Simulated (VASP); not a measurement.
# OH2 in VASP: notebook

The runs below take OH2 through single point, with PBE+D3(BJ), revPBE+D3(BJ).

Everything below comes from runs of VASP 6.6.1. Logs are shortened: lines on timing, memory, paths and dates and some standing lists are left out, and cuts for length are marked.

## (1) The cell of the first run

The cell holds a molecule in a box, 3 atoms: a = 12.015 Å, b = 12.515 Å, c = 13.015 Å, α = 90.00°, β = 90.00°, γ = 90.00°.

## (2) Single point, PBE+D3(BJ)

INCAR reads:

```
ALGO     = Normal         # electronic algorithm
EDIFF    = 1E-6           # SCF threshold, eV
ENCUT    = 520            # plane-wave cutoff, eV
GGA      = PE             # functional
GGA_COMPAT= F            
ISIF     = 2              # what is computed and relaxed
ISMEAR   = 0              # smearing method
IVDW     = 12             # dispersion correction
LASPH    = T              # aspherical terms in the spheres
LCHARG   = F              # write CHGCAR
LREAL    = F              # projectors in reciprocal space
LWAVE    = F              # write WAVECAR
NBANDS   = 11             # bands
NELM     = 120            # most SCF steps
NELMDL   = -8           
PREC     = Accurate       # precision mode
SIGMA    = 0.005          # smearing width, eV
```

KPOINTS reads:

```
k-points
0
Gamma
  1 1 1
```

POSCAR reads:

```
H2O
1.0
   12.0145847441      0.0000000000      0.0000000000
    0.0000000000     12.5145847441      0.0000000000
    0.0000000000      0.0000000000     13.0145847441
O H
1 2
Direct
    0.5067773200      0.5001991600      0.5299272700
    0.5021062600      0.5685485300      0.4951376300
    0.5034889600      0.4483116600      0.4747005300
```

Potentials or basis: VASP PAW PBE potentials, release 64 (O, H).

The run is started by

```sh
cat potpaw_PBE.64/O/POTCAR potpaw_PBE.64/H/POTCAR > POTCAR
mpirun -np 1 vasp_gam > vasp.out
```

OUTCAR:

```text
EDIFF = 1E-6
   ENCUT = 520
   GGA = PE
   ISIF = 2
   ISMEAR = 0
   IVDW = 12
   LASPH = T
   LREAL = F
   NELM = 120
   NELMDL = -8
   PREC = Accurate
 IVDW          = 12

 ion  position               nearest neighbor table
   1  0.507  0.500  0.530-   2 0.97   3 0.97
   2  0.502  0.569  0.495-   1 0.97
   3  0.503  0.448  0.475-   1 0.97

  LATTYP: Found a simple orthorhombic cell.
 ALAT       =    12.0145847441
 B/A-ratio  =     1.0416160867
 C/A-ratio  =     1.0832321733

  Lattice vectors:

 A1 = (  12.0145847441,   0.0000000000,   0.0000000000)
 A2 = (   0.0000000000,  12.5145847441,   0.0000000000)
 A3 = (   0.0000000000,   0.0000000000,  13.0145847441)

Analysis of symmetry for initial positions (statically):
=====================================================================
 Subroutine PRICEL returns:
 Original cell was already a primitive cell.

 Routine SETGRP: Setting up the symmetry group for a
 simple orthorhombic supercell.

 Subroutine GETGRP returns: Found  1 space group operations
 (whereof  1 operations were pure point group operations)
 out of a pool of  8 trial point group operations.

The static configuration has the point symmetry C_1 .

Analysis of symmetry for dynamics (positions and initial velocities):
=====================================================================
 Subroutine PRICEL returns:
 Original cell was already a primitive cell.

 Routine SETGRP: Setting up the symmetry group for a
 simple orthorhombic supercell.

 Subroutine GETGRP returns: Found  1 space group operations
 (whereof  1 operations were pure point group operations)
 out of a pool of  8 trial point group operations.

The dynamic configuration has the point symmetry C_1 .

 Subroutine INISYM returns: Found  1 space group operations
 (whereof  1 operations are pure point group operations),
 and found     1 'primitive' translations

----------------------------------------------------------------------------------------

                                     Primitive cell

  volume of cell :    1956.8409

  direct lattice vectors                    reciprocal lattice vectors
    12.014584744  0.000000000  0.000000000     0.083232173  0.000000000  0.000000000
     0.000000000 12.514584744  0.000000000     0.000000000  0.079906766  0.000000000
     0.000000000  0.000000000 13.014584744     0.000000000  0.000000000  0.076836873

  length of vectors
    12.014584744 12.514584744 13.014584744     0.083232173  0.079906766  0.076836873

  position of ions in fractional coordinates (direct lattice)
     0.506777320  0.500199160  0.529927270
     0.502106260  0.568548530  0.495137630
     0.503488960  0.448311660  0.474700530

  ion indices of the primitive-cell ions
   primitive index   ion index
                 1           1
                 2           2
                 3           3

----------------------------------------------------------------------------------------

 KPOINTS: k-points

Automatic generation of k-mesh.
 Grid dimensions read from file:
 generate k-points for:    1    1    1

 Generating k-lattice:

  Cartesian coordinates                     Fractional coordinates (reciprocal lattice)
     0.083232173  0.000000000  0.000000000     1.000000000  0.000000000  0.000000000
     0.000000000  0.079906766  0.000000000     0.000000000  1.000000000  0.000000000
     0.000000000  0.000000000  0.076836873     0.000000000  0.000000000  1.000000000

  Length of vectors
     0.083232173  0.079906766  0.076836873

  Shift w.r.t. Gamma in fractional coordinates (k-lattice)
     0.000000000  0.000000000  0.000000000

 Subroutine IBZKPT returns following result:
 ===========================================

 Found      1 irreducible k-points:

 Following reciprocal coordinates:
            Coordinates               Weight
  0.000000  0.000000  0.000000      1.000000
   k-points           NKPTS =      1   k-points in BZ     NKDIM =      1   number of bands    NBANDS=     11
   number of dos      NEDOS =    301   number of ions     NIONS =      3
   total plane-waves  NPLWV = 846720
   dimension x,y,z NGX =    90 NGY =   96 NGZ =   98
   dimension x,y,z NGXF=   180 NGYF=  192 NGZF=  196
   ions per type =               1   2
   NGX,Y,Z   is equivalent  to a cutoff of  12.45, 12.75, 12.52 a.u.
   NGXF,Y,Z  is equivalent  to a cutoff of  24.91, 25.51, 25.04 a.u.
 SYSTEM =  unknown system
   PREC   = accura    normal or accurate (medium, high low for compatibility)
   ISTART =      0    job   : 0-new  1-cont  2-samecut
   ICHARG =      2    charge: 1-file 2-atom 10-const
   ISPIN  =      1    spin polarized calculation?
   LNONCOLLINEAR =      F non collinear calculations
   LSORBIT =      F    spin-orbit coupling
   LASPH  =      T    aspherical Exc in radial PAW
   ENCUT  =  520.0 eV  38.22 Ry    6.18 a.u.  22.34 23.27 24.20*2*pi/ulx,y,z
   NELM   =    120;   NELMIN=  2; NELMDL= -8     # of ELM steps
   EDIFF  = 0.1E-05   stopping-criterion for ELM
   LREAL  =      F    real-space projection
   EDIFFG = 0.1E-04   stopping-criterion for IOM
   NSW    =      0    number of steps for IOM
   IBRION =     -1    ionic relax: 0-MD 1-quasi-New 2-CG
   NFREE  =      0    steps in history (QN), initial steepest desc. (CG)
   ISIF   =      2    stress and relaxation
   ISYM   =      2    0-nonsym 1-usesym 2-fastsym
   POTIM  = 0.5000    time-step for ionic-motion
   TEBEG  =    0.0;   TEEND  =   0.0 temperature during run
   PSTRESS=    0.0 pullay stress
   NELECT =       8.0000    total number of electrons
   NUPDOWN=      -1.0000    fix difference up-down
   EMIN   =  10.00;   EMAX   =-10.00  energy-range for DOS
   EFERMI =   0.00;   METHOD = LEGACY
   ISMEAR =     0;   SIGMA  =   0.01  broadening in eV -4-tet -1-fermi 0-gaus
   EFERMI_NEDOS =   21; number of points for ismear=-14 and -15
   IALGO  =     38    algorithm
   IMIX   =      4    mixing-type and parameters
     AMIX     =   0.40;   BMIX     =  1.00
     AMIX_MAG =   1.60;   BMIX_MAG =  1.00
  volume/ion in A,a.u.               =     652.28      4401.80
  Fermi-wavevector in a.u.,A,eV,Ry     =   0.261770  0.494673  0.932318  0.068523
  Thomas-Fermi vector in A             =   1.090972
   LORBIT       =      0    0 simple, 1 ext, 2 COOP (PROOUT), +10 PAW based schemes
   GGA     = PE    functional components
   LHFCALC =     F    Hartree Fock is set to
   AEXX    =    0.0000 exact exchange contribution
   IVDW    =    12    specifies the selected vdW correction
   LEPSILON=     F    determine dielectric tensor
   LRPA    =     F    only Hartree local field effects (RPA)
 non-spin polarized calculation
 Gauss-broadening in eV      SIGMA  =   0.01
  energy-cutoff  :      520.00
  volume of cell :     1956.84
 maximum number of plane-waves:     26310
 NGX is ok and might be reduce to    90

 number of electron       7.9999998 magnetization

 Free energy of the ion-electron system (eV)
  ---------------------------------------------------
  ext. energy  EPLUGINS =         0.00000000
  ---------------------------------------------------
  free energy    TOTEN  =       -14.23211837 eV

  energy without entropy =      -14.23211837  energy(sigma->0) =      -14.23211837

 E-fermi :  -7.1273     XC(G=0):  -0.2954

 val. band max:       -7.1730927400   @ k =   0.0000   0.0000   0.0000
 cond. band min:      -0.9549427422   @ k =   0.0000   0.0000   0.0000
 fundamental gap:      6.2181499978
 Fermi energy:        -7.1272616751

 k-point     1 :       0.0000    0.0000    0.0000
  band No.  band energies     occupation
      1     -25.2807      2.00000
      2     -13.0400      2.00000
      3      -9.2481      2.00000
      4      -7.1731      2.00000
      5      -0.9549      0.00000
      6       0.2244      0.00000
      7       0.4902      0.00000
      8       0.7124      0.00000
      9       0.7986      0.00000
     10       0.8746      0.00000
     11       0.9336      0.00000

------------------------ aborting loop because EDIFF is reached ----------------------------------------

 Edisp (eV)   -0.00981

 E8    (eV) :    -0.0023

  FORCE on cell =-STRESS in cart. coord.  units (eV):
  Direction    XX          YY          ZZ          XY          YZ          ZX
  --------------------------------------------------------------------------------------
  -------------------------------------------------------------------------------------
  Total      -0.05860     0.13788    -0.00921    -0.00304     0.02452     0.00428
  in kB      -0.04798     0.11289    -0.00754    -0.00249     0.02008     0.00351
  external pressure =        0.02 kB  Pullay stress =        0.00 kB

 VOLUME and BASIS-vectors are now :
 -----------------------------------------------------------------------------
  energy-cutoff  :      520.00
  volume of cell :     1956.84
      direct lattice vectors                 reciprocal lattice vectors
    12.014584744  0.000000000  0.000000000     0.083232173  0.000000000  0.000000000
     0.000000000 12.514584744  0.000000000     0.000000000  0.079906766  0.000000000
     0.000000000  0.000000000 13.014584744     0.000000000  0.000000000  0.076836873

 POSITION                                       TOTAL-FORCE (eV/Angst)
 -----------------------------------------------------------------------------------
      6.08872      6.25978      6.89678         0.007999     -0.016584      0.089873
      6.03260      7.11515      6.44401        -0.005344      0.136072     -0.022313
      6.04921      5.61043      6.17803        -0.002655     -0.119489     -0.067560
 -----------------------------------------------------------------------------------
    total drift:                                0.000658      0.000034     -0.000277

  FREE ENERGIE OF THE ION-ELECTRON SYSTEM (eV)
  ---------------------------------------------------
  free  energy   TOTEN  =       -14.2419308369 eV

  energy  without entropy=      -14.2419308369  energy(sigma->0) =      -14.24193084
```

Run time: 3.9 min. Hardware: 1 thread of Intel Xeon 8481C, shared host; peak memory 1.3 GiB.

What came out:

| Item | Value |
| --- | --- |
| Free energy | -14.2419 eV |
| Largest force | 0.138 eV/Å |
| Gap between the frontier levels | 6.22 eV |
| Dispersion energy per atom | -0.003 eV |

Forces in eV/Å, atoms in the order of the input:
```
O    0.008 -0.017  0.090
H   -0.005  0.136 -0.022
H   -0.003 -0.119 -0.068
```

Levels at points of the mesh, in eV from the valence-band top:
```csv
k point,band 2,band 3,band 4,band 5,band 6,band 7
"(0.00, 0.00, 0.00)",-5.87,-2.08,0.00,6.22,7.40,7.66
```

## (3) Single point, revPBE+D3(BJ)

INCAR, as its differences from that of step 2:

```diff
@@ -3,3 +3,3 @@
 ENCUT    = 520            # plane-wave cutoff, eV
-GGA      = PE             # functional
+GGA      = RE             # functional
 GGA_COMPAT= F            
@@ -9,4 +9,6 @@
 LASPH    = T              # aspherical terms in the spheres
-LCHARG   = F              # write CHGCAR
+LCHARG   = T              # write CHGCAR
+LELF     = T              # ELF
 LREAL    = F              # projectors in reciprocal space
+LVHAR    = T            
 LWAVE    = F              # write WAVECAR
```

KPOINTS is that of step 2.

POSCAR reads:

```
H2O
1.0
   12.0145847441      0.0000000000      0.0000000000
    0.0000000000     12.5145847441      0.0000000000
    0.0000000000      0.0000000000     13.0145847441
O H
1 2
Direct
    0.5067877195      0.5001801581      0.5300247683
    0.5021016563      0.5684898920      0.4950784486
    0.5034831641      0.4483892999      0.4746622131
```

Potentials or basis: VASP PAW PBE potentials, release 64 (O, H).

The run is started by

```sh
cat potpaw_PBE.64/O/POTCAR potpaw_PBE.64/H/POTCAR > POTCAR
mpirun -np 1 vasp_gam > vasp.out
```

OUTCAR:

```text
EDIFF = 1E-6
   ENCUT = 520
   GGA = RE
   ISIF = 2
   ISMEAR = 0
   IVDW = 12
   LASPH = T
   LREAL = F
   NELM = 120
   NELMDL = -8
   PREC = Accurate
 IVDW          = 12

 ion  position               nearest neighbor table
   1  0.507  0.500  0.530-   3 0.97   2 0.97
   2  0.502  0.568  0.495-   1 0.97
   3  0.503  0.448  0.475-   1 0.97

  LATTYP: Found a simple orthorhombic cell.
 ALAT       =    12.0145847441
 B/A-ratio  =     1.0416160867
 C/A-ratio  =     1.0832321733

  Lattice vectors:

 A1 = (  12.0145847441,   0.0000000000,   0.0000000000)
 A2 = (   0.0000000000,  12.5145847441,   0.0000000000)
 A3 = (   0.0000000000,   0.0000000000,  13.0145847441)

Analysis of symmetry for initial positions (statically):
=====================================================================
 Subroutine PRICEL returns:
 Original cell was already a primitive cell.

 Routine SETGRP: Setting up the symmetry group for a
 simple orthorhombic supercell.

 Subroutine GETGRP returns: Found  1 space group operations
 (whereof  1 operations were pure point group operations)
 out of a pool of  8 trial point group operations.

The static configuration has the point symmetry C_1 .

Analysis of symmetry for dynamics (positions and initial velocities):
=====================================================================
 Subroutine PRICEL returns:
 Original cell was already a primitive cell.

 Routine SETGRP: Setting up the symmetry group for a
 simple orthorhombic supercell.

 Subroutine GETGRP returns: Found  1 space group operations
 (whereof  1 operations were pure point group operations)
 out of a pool of  8 trial point group operations.

The dynamic configuration has the point symmetry C_1 .

 Subroutine INISYM returns: Found  1 space group operations
[... 91 lines left out ...]
   EFERMI_NEDOS =   21; number of points for ismear=-14 and -15
   IALGO  =     38    algorithm
   IMIX   =      4    mixing-type and parameters
     AMIX     =   0.40;   BMIX     =  1.00
     AMIX_MAG =   1.60;   BMIX_MAG =  1.00
  volume/ion in A,a.u.               =     652.28      4401.80
  Fermi-wavevector in a.u.,A,eV,Ry     =   0.261770  0.494673  0.932318  0.068523
  Thomas-Fermi vector in A             =   1.090972
   LORBIT       =      0    0 simple, 1 ext, 2 COOP (PROOUT), +10 PAW based schemes
   GGA     = RE    functional components
   LHFCALC =     F    Hartree Fock is set to
   AEXX    =    0.0000 exact exchange contribution
   IVDW    =    12    specifies the selected vdW correction
   LEPSILON=     F    determine dielectric tensor
   LRPA    =     F    only Hartree local field effects (RPA)
 non-spin polarized calculation
 Gauss-broadening in eV      SIGMA  =   0.01
  energy-cutoff  :      520.00
  volume of cell :     1956.84
 maximum number of plane-waves:     26310
 NGX is ok and might be reduce to    90

 number of electron       7.9999998 magnetization

 Free energy of the ion-electron system (eV)
  ---------------------------------------------------
  ext. energy  EPLUGINS =         0.00000000
  ---------------------------------------------------
  free energy    TOTEN  =       -14.18626213 eV

  energy without entropy =      -14.18626213  energy(sigma->0) =      -14.18626213

 E-fermi :  -7.0842     XC(G=0):  -0.3282

 val. band max:       -7.1216907255   @ k =   0.0000   0.0000   0.0000
 cond. band min:      -1.0012826744   @ k =   0.0000   0.0000   0.0000
 fundamental gap:      6.1204080510
 Fermi energy:        -7.0841830562

 k-point     1 :       0.0000    0.0000    0.0000
  band No.  band energies     occupation
      1     -25.2994      2.00000
      2     -12.9920      2.00000
      3      -9.2287      2.00000
      4      -7.1217      2.00000
      5      -1.0013      0.00000
      6       0.2153      0.00000
      7       0.4121      0.00000
      8       0.6525      0.00000
      9       0.7277      0.00000
     10       0.8449      0.00000
     11       0.9001      0.00000

------------------------ aborting loop because EDIFF is reached ----------------------------------------

 Edisp (eV)   -0.02893

 E8    (eV) :    -0.0154

  FORCE on cell =-STRESS in cart. coord.  units (eV):
  Direction    XX          YY          ZZ          XY          YZ          ZX
  --------------------------------------------------------------------------------------
  -------------------------------------------------------------------------------------
  Total      -0.05886     0.12682    -0.01513    -0.00281     0.02403     0.00384
  in kB      -0.04819     0.10384    -0.01239    -0.00230     0.01968     0.00315
  external pressure =        0.01 kB  Pullay stress =        0.00 kB

 VOLUME and BASIS-vectors are now :
 -----------------------------------------------------------------------------
  energy-cutoff  :      520.00
  volume of cell :     1956.84
      direct lattice vectors                 reciprocal lattice vectors
    12.014584744  0.000000000  0.000000000     0.083232173  0.000000000  0.000000000
     0.000000000 12.514584744  0.000000000     0.000000000  0.079906766  0.000000000
     0.000000000  0.000000000 13.014584744     0.000000000  0.000000000  0.076836873

 POSITION                                       TOTAL-FORCE (eV/Angst)
 -----------------------------------------------------------------------------------
      6.08884      6.25955      6.89805         0.007279     -0.014412      0.081437
      6.03254      7.11441      6.44324        -0.004897      0.128893     -0.018906
      6.04914      5.61141      6.17753        -0.002382     -0.114481     -0.062531
 -----------------------------------------------------------------------------------
    total drift:                                0.000636      0.000027     -0.000234

  FREE ENERGIE OF THE ION-ELECTRON SYSTEM (eV)
  ---------------------------------------------------
  free  energy   TOTEN  =       -14.2151939238 eV

  energy  without entropy=      -14.2151939238  energy(sigma->0) =      -14.21519392
```

stdout:

```text
POSCAR found type information on POSCAR O H
 POSCAR found :  2 types and       3 ions
 scaLAPACK will be used
 -----------------------------------------------------------------------------
|                                                                             |
|                                                                             |
|     You enforced a specific xc type in the INCAR file but a different       |
|     I HOPE YOU KNOW WHAT YOU ARE DOING!                                     |
|                                                                             |
 -----------------------------------------------------------------------------

 LDA part: xc-table for (Slater+PW92), standard interpolation
 POSCAR, INCAR and KPOINTS ok, starting setup
 FFT: planning ... GRIDC
 FFT: planning ... GRID_SOFT
 FFT: planning ... GRID
 WAVECAR not read
 entering main loop
```

Wall time 3 min (1 thread of Intel Xeon 8481C, shared host); peak memory 1.3 GiB.

What came out:

```yaml
Free_energy: -14.2152 eV
Largest_force: 0.130 eV/Å
Gap_between_the_frontier_levels: 6.12 eV
Dispersion_energy_per_atom: -0.010 eV
```

Forces on the atoms (eV/Å):
```
O    0.007 -0.014  0.081
H   -0.005  0.129 -0.019
H   -0.002 -0.114 -0.063
```

Levels at points of the mesh, in eV from the valence-band top:
```
           k point  band 1  band 2  band 3  band 4  band 5  band 6  band 7  band 8  band 9
(0.00, 0.00, 0.00)  -18.18   -5.87   -2.11    0.00    6.12    7.34    7.53    7.77    7.85
```

Caveat: the PAW data sets were made with another functional, which shifts forces and pressure a little.
